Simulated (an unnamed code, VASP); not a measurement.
Two plane-wave programs on Mo

```
CELL_PARAMETERS angstrom
4.77084 0.00000 0.00000
-2.38542 4.13167 0.00000
0.00000 0.00000 2.61558
ATOMIC_POSITIONS crystal
Mo 0.00000 0.00000 0.00000
Mo 0.33333 0.66667 0.50000
Mo 0.66667 0.33333 0.50000
```

Alike in both runs: task single point; functional LDA; k mesh 9 × 9 × 14; occupations fermi-dirac, width 0.1 eV; no spin polarisation.

|  | VASP | unnamed code |
| --- | --- | --- |
| version | VASP 6.6.1 | unnamed code |
| potentials or method | VASP PAW LDA potentials, release 64 (Mo_sv), cutoff 520 eV | plane waves (420 eV) with PAW, scalar-relativistic |
| valence electrons in the cell | 42 | 42 |

VASP gave:

```
pressure (GPa)                                                : -23.1
traceless stress, the component that is largest in VASP (GPa) : -2.66
```

Q: Estimate the unnamed code's values.

A: Pressure (GPa): -23.9; traceless stress, the component that is largest in VASP (GPa): -2.79.

LDA's correlation is that of Perdew and Zunger in VASP and of Perdew and Wang (1992) in the unnamed code.
